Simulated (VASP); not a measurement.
# K (I4/mmm) in VASP: single point with PBEsol

Aim: the single point of K with PBEsol.

Everything below comes from runs of VASP 6.6.1. Logs are shortened: lines on timing, memory, paths and dates and some standing lists are left out, and cuts for length are marked.

## 1. The cell of the first run

Symmetry: I4/mmm, No. 139, tetragonal system. Conventional cell: a = 5.395 Å, b = 5.395 Å, c = 5.012 Å, α = 90.00°, β = 90.00°, γ = 90.00°.

## 2. Single point, PBEsol

The input, INCAR:

```
SYSTEM = K
PREC = Accurate ; ENCUT = 500
EDIFF = 1E-6 ; ISMEAR = 0
SIGMA = 0.1 ; LREAL = .False.
LASPH = .True. ; NELM = 120
ALGO = Normal ; ISIF = 2
LWAVE = .False. ; LCHARG = .False.
GGA = PS ; NBANDS = 10
GGA_COMPAT = .False.
```

The input, KPOINTS:

```
regular mesh
0
Gamma
  6 6 6
  0 0 0
```

The input, POSCAR:

```
K
1.0
   -2.6976076924      2.6976076924      2.5061233639
    2.6976076924     -2.6976076924      2.5061233639
    2.6976076924      2.6976076924     -2.5061233639
K
1
Direct
    0.0000000000      0.0000000000      0.0000000000
```

Potentials or basis: VASP PAW PBE potentials, release 64 (K_sv).

Started as:

```sh
$ cat potpaw_PBE.64/K_sv/POTCAR > POTCAR
$ mpirun -np 1 vasp_std > vasp.out
```

OUTCAR:

```text
SYSTEM = K
   PREC = Accurate
   ENCUT = 500
   EDIFF = 1E-6
   ISMEAR = 0
   LREAL = .False.
   LASPH = .True.
   NELM = 120
   ISIF = 2
   GGA = PS

 ion  position               nearest neighbor table
   1  0.000  0.000  0.000-

  LATTYP: Found a body centered tetragonal cell.
 ALAT       =     5.3952153848
 C/A-ratio  =     0.9290169846

  Lattice vectors:

 A1 = (  -2.6976076924,   2.6976076924,   2.5061233639)
 A2 = (   2.6976076924,  -2.6976076924,   2.5061233639)
 A3 = (   2.6976076924,   2.6976076924,  -2.5061233639)

Analysis of symmetry for initial positions (statically):
=====================================================================
 Subroutine PRICEL returns:
 Original cell was already a primitive cell.

 Routine SETGRP: Setting up the symmetry group for a
 body centered tetragonal supercell.

 Subroutine GETGRP returns: Found 16 space group operations
 (whereof 16 operations were pure point group operations)
 out of a pool of 16 trial point group operations.

The static configuration has the point symmetry D_4h.

Analysis of symmetry for dynamics (positions and initial velocities):
=====================================================================
 Subroutine PRICEL returns:
 Original cell was already a primitive cell.

 Routine SETGRP: Setting up the symmetry group for a
 body centered tetragonal supercell.

 Subroutine GETGRP returns: Found 16 space group operations
 (whereof 16 operations were pure point group operations)
 out of a pool of 16 trial point group operations.

The dynamic configuration has the point symmetry D_4h.

 Subroutine INISYM returns: Found 16 space group operations
 (whereof 16 operations are pure point group operations),
 and found     1 'primitive' translations

----------------------------------------------------------------------------------------

                                     Primitive cell

  volume of cell :      72.9491

  direct lattice vectors                    reciprocal lattice vectors
    -2.697607692  2.697607692  2.506123364     0.000000000  0.185349412  0.199511328
     2.697607692 -2.697607692  2.506123364     0.185349412  0.000000000  0.199511328
     2.697607692  2.697607692 -2.506123364     0.185349412  0.185349412  0.000000000

  length of vectors
     4.564518467  4.564518467  4.564518467     0.272321822  0.272321822  0.262123652

  position of ions in fractional coordinates (direct lattice)
     0.000000000  0.000000000  0.000000000

  ion indices of the primitive-cell ions
   primitive index   ion index
                 1           1

----------------------------------------------------------------------------------------

 KPOINTS: regular mesh

Automatic generation of k-mesh.
 Grid dimensions read from file:
 generate k-points for:    6    6    6

 Generating k-lattice:

  Cartesian coordinates                     Fractional coordinates (reciprocal lattice)
     0.000000000  0.030891569  0.033251888     0.166666667  0.000000000 -0.000000000
     0.030891569  0.000000000  0.033251888     0.000000000  0.166666667 -0.000000000
     0.030891569  0.030891569  0.000000000     0.000000000  0.000000000  0.166666667

  Length of vectors
     0.045386970  0.045386970  0.043687275

  Shift w.r.t. Gamma in fractional coordinates (k-lattice)
     0.000000000  0.000000000  0.000000000

 Subroutine IBZKPT returns following result:
 ===========================================

 Found     30 irreducible k-points:

 Following reciprocal coordinates:
            Coordinates               Weight
  0.000000  0.000000  0.000000      1.000000
  0.166667  0.000000 -0.000000      8.000000
  0.333333 -0.000000  0.000000      8.000000
  0.500000 -0.000000  0.000000      4.000000
  0.166667  0.166667 -0.000000      8.000000
  0.333333  0.166667  0.000000     16.000000
[... 16 lines left out ...]
 -0.333333 -0.333333  0.166667      8.000000
 -0.166667 -0.333333  0.166667      8.000000
 [... further k-points ...]
   k-points           NKPTS =     30   k-points in BZ     NKDIM =     30   number of bands    NBANDS=     10
   number of dos      NEDOS =    301   number of ions     NIONS =      1
   total plane-waves  NPLWV =  46656
   dimension x,y,z NGX =    36 NGY =   36 NGZ =   36
   dimension x,y,z NGXF=    72 NGYF=   72 NGZF=   72
   ions per type =               1
   NGX,Y,Z   is equivalent  to a cutoff of  13.11, 13.11, 13.11 a.u.
   NGXF,Y,Z  is equivalent  to a cutoff of  26.22, 26.22, 26.22 a.u.
 SYSTEM =  K
   PREC   = accura    normal or accurate (medium, high low for compatibility)
   ISTART =      0    job   : 0-new  1-cont  2-samecut
   ICHARG =      2    charge: 1-file 2-atom 10-const
   ISPIN  =      1    spin polarized calculation?
   LNONCOLLINEAR =      F non collinear calculations
   LSORBIT =      F    spin-orbit coupling
   LASPH  =      T    aspherical Exc in radial PAW
   ENCUT  =  500.0 eV  36.75 Ry    6.06 a.u.   8.32  8.32  8.32*2*pi/ulx,y,z
   NELM   =    120;   NELMIN=  2; NELMDL= -5     # of ELM steps
   EDIFF  = 0.1E-05   stopping-criterion for ELM
   LREAL  =      F    real-space projection
   EDIFFG = 0.1E-04   stopping-criterion for IOM
   NSW    =      0    number of steps for IOM
   IBRION =     -1    ionic relax: 0-MD 1-quasi-New 2-CG
   NFREE  =      0    steps in history (QN), initial steepest desc. (CG)
   ISIF   =      2    stress and relaxation
   ISYM   =      2    0-nonsym 1-usesym 2-fastsym
   POTIM  = 0.5000    time-step for ionic-motion
   TEBEG  =    0.0;   TEEND  =   0.0 temperature during run
   PSTRESS=    0.0 pullay stress
   NELECT =       9.0000    total number of electrons
   NUPDOWN=      -1.0000    fix difference up-down
   EMIN   =  10.00;   EMAX   =-10.00  energy-range for DOS
   EFERMI =   0.00;   METHOD = LEGACY
   ISMEAR =     0;   SIGMA  =   0.10  broadening in eV -4-tet -1-fermi 0-gaus
   EFERMI_NEDOS =   21; number of points for ismear=-14 and -15
   IALGO  =     38    algorithm
   IMIX   =      4    mixing-type and parameters
     AMIX     =   0.40;   BMIX     =  1.00
     AMIX_MAG =   1.60;   BMIX_MAG =  1.00
  volume/ion in A,a.u.               =      72.95       492.28
  Fermi-wavevector in a.u.,A,eV,Ry     =   0.814984  1.540096  9.036971  0.664199
  Thomas-Fermi vector in A             =   1.924990
   LORBIT       =      0    0 simple, 1 ext, 2 COOP (PROOUT), +10 PAW based schemes
   GGA     = PS    functional components
   LHFCALC =     F    Hartree Fock is set to
   AEXX    =    0.0000 exact exchange contribution
   IVDW    =     0    specifies the selected vdW correction
   LEPSILON=     F    determine dielectric tensor
   LRPA    =     F    only Hartree local field effects (RPA)
 non-spin polarized calculation
 Gauss-broadening in eV      SIGMA  =   0.10
  energy-cutoff  :      500.00
  volume of cell :       72.95
 maximum number of plane-waves:      1866
 NGX is ok and might be reduce to    36
   NGX = 17   NGY = 17   NGZ = 17

 number of electron       8.9999999 magnetization

 Free energy of the ion-electron system (eV)
  ---------------------------------------------------
  ext. energy  EPLUGINS =         0.00000000
  ---------------------------------------------------
  free energy    TOTEN  =        -1.11979744 eV

  energy without entropy =       -1.11136069  energy(sigma->0) =       -1.11557907

 E-fermi :  -0.1339     XC(G=0):  -5.7166

 val. band max:       -0.1911247450   @ k =   0.5000   0.3333   0.0000
 cond. band min:      -0.1273083127   @ k =   0.5000   0.1667  -0.0000
 fundamental gap:      0.0638164322
 Fermi energy:        -0.1339494074

 k-point     1 :       0.0000    0.0000    0.0000
  band No.  band energies     occupation
      1     -32.1372      2.00000
      2     -15.6466      2.00000
      3     -15.6461      2.00000
      4     -15.6461      2.00000
      5      -2.3195      2.00000
      6       3.9118      0.00000
      7       4.2991      0.00000
      8       4.2991      0.00000
      9       4.8231      0.00000
     10       5.3245      0.00000

 k-point     2 :       0.1667    0.0000   -0.0000
  band No.  band energies     occupation
      1     -32.1360      2.00000
      2     -15.6643      2.00000
      3     -15.6523      2.00000
      4     -15.6469      2.00000
      5      -1.9657      2.00000
      6       3.6160      0.00000
      7       3.6615      0.00000
      8       4.3948      0.00000
      9       4.8267      0.00000
     10       5.0494      0.00000

 k-point     3 :       0.3333   -0.0000    0.0000
  band No.  band energies     occupation
      1     -32.1338      2.00000
      2     -15.6996      2.00000
      3     -15.6647      2.00000
      4     -15.6480      2.00000
      5      -0.9704      2.00000
      6       2.0895      0.00000
      7       3.1094      0.00000
      8       4.9897      0.00000
      9       5.1104      0.00000
     10       5.1359      0.00000

 k-point     4 :       0.5000   -0.0000    0.0000
  band No.  band energies     occupation
      1     -32.1327      2.00000
      2     -15.7170      2.00000
      3     -15.6708      2.00000
      4     -15.6486      2.00000
      5       0.3531      0.00000
      6       0.6110      0.00000
      7       2.8867      0.00000
      8       4.7883      0.00000
      9       5.6692      0.00000
     10       5.7614      0.00000

 k-point     5 :       0.1667    0.1667   -0.0000
  band No.  band energies     occupation
      1     -32.1343      2.00000
      2     -15.6895      2.00000
      3     -15.6591      2.00000
      4     -15.6527      2.00000
      5      -1.2656      2.00000
      6       2.7358      0.00000
      7       2.9957      0.00000
      8       4.6857      0.00000
      9       4.7305      0.00000
     10       5.4380      0.00000

 k-point     6 :       0.3333    0.1667    0.0000
  band No.  band energies     occupation
      1     -32.1327      2.00000
      2     -15.7089      2.00000
      3     -15.6735      2.00000
      4     -15.6542      2.00000
      5      -0.0226      0.11526
      6       1.3705      0.00000
      7       2.5006      0.00000
      8       4.5094      0.00000
      9       5.1173      0.00000
     10       5.7806      0.00000
[... 183 lines left out ...]
 k-point    21 :      -0.3333    0.5000    0.1667
  band No.  band energies     occupation
      1     -32.1316      2.00000
      2     -15.7031      2.00000
      3     -15.6866      2.00000
      4     -15.6641      2.00000
      5       0.3224      0.00000
      6       1.5577      0.00000
      7       2.3561      0.00000
      8       4.1204      0.00000
      9       4.5915      0.00000
     10       5.6650      0.00000

 k-point    22 :      -0.1667    0.5000    0.1667
  band No.  band energies     occupation
      1     -32.1319      2.00000
      2     -15.7115      2.00000
      3     -15.6782      2.00000
      4     -15.6605      2.00000
      5       0.6190      0.00000
      6       0.8476      0.00000
      7       2.9356      0.00000
      8       3.5361      0.00000
      9       5.2739      0.00000
     10       6.1529      0.00000

 k-point    23 :      -0.3333   -0.3333    0.1667
  band No.  band energies     occupation
      1     -32.1314      2.00000
      2     -15.7036      2.00000
      3     -15.6884      2.00000
      4     -15.6660      2.00000
      5       0.6082      0.00000
      6       1.4787      0.00000
      7       2.1698      0.00000
      8       3.9107      0.00000
      9       4.7306      0.00000
     10       5.6404      0.00000

 k-point    24 :      -0.1667   -0.3333    0.1667
  band No.  band energies     occupation
      1     -32.1328      2.00000
      2     -15.6985      2.00000
      3     -15.6714      2.00000
      4     -15.6619      2.00000
      5      -0.5657      2.00000
      6       2.1350      0.00000
      7       3.1203      0.00000
      8       3.6739      0.00000
      9       5.1293      0.00000
     10       5.4313      0.00000

 [... further k-points ...]

------------------------ aborting loop because EDIFF is reached ----------------------------------------

  FORCE on cell =-STRESS in cart. coord.  units (eV):
  Direction    XX          YY          ZZ          XY          YZ          ZX
  --------------------------------------------------------------------------------------
  -------------------------------------------------------------------------------------
  Total       -0.0264074     -0.0264074     -0.0629019      0.0000000      0.0000000      0.0000000
  in kB       -0.5799836     -0.5799836     -1.3815115      0.0000000      0.0000000      0.0000000
  external PRESSURE =      -0.8471596 kB  Pullay stress =       0.0000000 kB

 VOLUME and BASIS-vectors are now :
 -----------------------------------------------------------------------------
  energy-cutoff  :      500.00
  volume of cell :       72.95
      direct lattice vectors                 reciprocal lattice vectors
    -2.697607692  2.697607692  2.506123364     0.000000000  0.185349412  0.199511328
     2.697607692 -2.697607692  2.506123364     0.185349412  0.000000000  0.199511328
     2.697607692  2.697607692 -2.506123364     0.185349412  0.185349412  0.000000000

 POSITION                                       TOTAL-FORCE (eV/Angst)
 -----------------------------------------------------------------------------------
      0.00000      0.00000      0.00000        -0.000000      0.000000     -0.000000
 -----------------------------------------------------------------------------------
    total drift:                               -0.000000      0.000000      0.000000

  FREE ENERGIE OF THE ION-ELECTRON SYSTEM (eV)
  ---------------------------------------------------
  free  energy   TOTEN  =        -1.1197974449 eV

  energy  without entropy=       -1.1113606902  energy(sigma->0) =       -1.11557907
```

Run time: 7 s. Hardware: 1 thread of Intel Xeon 6975P-C (Granite Rapids), shared host; peak memory 0.2 GiB.

What came out:

* Free energy: -1.1198 eV
* Pressure: -0.1 GPa

Caveat: the PAW data sets were made with another functional, which shifts forces and pressure a little.
